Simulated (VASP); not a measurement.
CoSi2: single point with PBE

CoSi2:

```
CELL_PARAMETERS angstrom
0.00000 2.67800 2.67800
2.67800 0.00000 2.67800
2.67800 2.67800 0.00000
ATOMIC_POSITIONS crystal
Co 0.00000 0.00000 0.00000
Si 0.25000 0.25000 0.25000
Si 0.75000 0.75000 0.75000
```

| Item | Value |
| --- | --- |
| Program | VASP 6.6.1 |
| Task | single point |
| Functional | PBE |
| Potentials or basis | VASP PAW PBE potentials, release 64 (Co, Si) |
| Cutoff | 520 eV |
| k mesh | 6 × 6 × 6 |
| Occupations | gaussian, width 0.05 eV |
| Spin | collinear spin, ferromagnetic start |
| Starting moments | [1.5, 0.0, 0.0] μB |
| Dipole correction | no |
| Further INCAR settings | ALGO = Normal; EDIFF = 1e-06; NBANDS = 20 |

The pressure is 0.2 GPa and the net moment is 0.00 μB per cell. The valence electrons inside the program's atomic spheres are Co 8.85; Si 1.59.

Levels at points of the mesh, in eV from the Fermi level:
Spin up:
```csv
k point,band 6,band 7,band 8,band 9,band 10,band 11,band 12,band 13
"(0.00, 0.00, 0.00)",-2.04,0.62,3.27,3.27,3.27,3.31,3.31,3.31
"(0.50, 0.00, 0.00)",-1.76,-1.76,-0.61,-0.61,2.55,3.27,3.27,4.21
"(0.50, 0.50, 0.00)",-2.09,-2.09,-2.05,-1.47,1.43,2.79,8.41,9.45
```
Spin down:
| k point | band 6 | band 7 | band 8 | band 9 | band 10 | band 11 | band 12 | band 13 |
| --- | --- | --- | --- | --- | --- | --- | --- | --- |
| (0.00, 0.00, 0.00) | -2.04 | 0.62 | 3.27 | 3.27 | 3.27 | 3.31 | 3.31 | 3.31 |
| (0.50, 0.00, 0.00) | -1.76 | -1.76 | -0.61 | -0.61 | 2.55 | 3.27 | 3.27 | 4.21 |
| (0.50, 0.50, 0.00) | -2.09 | -2.09 | -2.05 | -1.47 | 1.43 | 2.79 | 8.41 | 9.45 |

Run time: 15 s on 1 thread of AMD EPYC 9R45 96-Core Processor (Zen 5) (shared host), peak memory 0.15 GiB.

Caveat: the moments typed at the start vanished in this run.
